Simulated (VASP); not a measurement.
Write the native input for VASP 6.6.1 that does the following.

```
Task                   : single point
Functional             : r2SCAN
Potentials or basis    : VASP PAW PBE potentials, release 64 (Ta_sv_GW, C)
Cutoff                 : 770 eV
k mesh                 : 10 × 10 × 10
Occupations            : gaussian, width 0.15 eV
Spin                   : no spin polarisation
Dipole correction      : no
Further INCAR settings : ALGO = Normal; EDIFF = 1e-06; NBANDS = 41
```

Crystal: Ta4C3.

```
CELL_PARAMETERS angstrom
4.42479 0.00000 0.00000
0.00000 4.42479 0.00000
0.00000 0.00000 4.42479
ATOMIC_POSITIONS crystal
Ta 0.00000 0.50000 0.50000
Ta 0.50000 0.00000 0.50000
Ta 0.50000 0.50000 0.00000
Ta 0.00000 0.00000 0.00000
C 0.50000 0.00000 0.00000
C 0.00000 0.50000 0.00000
C 0.00000 0.00000 0.50000
```

These files were run (other wordings do the same):

POSCAR

```
Ta4C3
1.0
    4.4247933843      0.0000000000      0.0000000000
    0.0000000000      4.4247933843      0.0000000000
    0.0000000000      0.0000000000      4.4247933843
Ta C
4 3
Direct
    0.0000000000      0.5000000000      0.5000000000
    0.5000000000      0.0000000000      0.5000000000
    0.5000000000      0.5000000000      0.0000000000
    0.0000000000      0.0000000000      0.0000000000
    0.5000000000      0.0000000000      0.0000000000
    0.0000000000      0.5000000000      0.0000000000
    0.0000000000      0.0000000000      0.5000000000
```

INCAR.step1

```
  PREC = Accurate
  ENCUT = 770
  ISMEAR = 0
  SIGMA = 0.15
  LREAL = F
  LASPH = T
  NELM = 120
  NBANDS = 41
  GGA = PE
  ALGO = Normal
  EDIFF = 1E-5
  LWAVE = T
  LCHARG = F
  GGA_COMPAT = F
```

INCAR.step2

```
  PREC = Accurate
  ENCUT = 770
  EDIFF = 1E-6
  ISMEAR = 0
  SIGMA = 0.15
  LREAL = F
  LASPH = T
  NELM = 120
  ALGO = Normal
  ISIF = 2
  LWAVE = F
  LCHARG = F
  METAGGA = R2SCAN
  LMIXTAU = T
  NBANDS = 41
  ISTART = 1
  GGA_COMPAT = F
```

KPOINTS

```
Automatic mesh
0
Gamma
  10 10 10
```

Potentials or basis: VASP PAW PBE potentials, release 64 (Ta_sv_GW, C).

The run is started by

```sh
$ cat potpaw_PBE.64/Ta_sv_GW/POTCAR potpaw_PBE.64/C/POTCAR > POTCAR
$ cp INCAR.step1 INCAR
$ mpirun -np 1 vasp_std > vasp.out
$ cp INCAR.step2 INCAR
$ mpirun -np 1 vasp_std > vasp.out
```

Results of the run:

```
Pressure               : -0.2 GPa
Band gap on the k mesh : zero (bands 32 and 33 overlap by 1.11 eV)
```

Caveat: the PAW data sets were made with another functional, which shifts forces and pressure a little; spin-orbit coupling is left out, which moves the levels of the heavy elements.

Run time: 8.1 min on 1 thread of Intel(R) Xeon(R) 6975P-C (Granite Rapids) (shared host), peak memory 0.46 GiB.
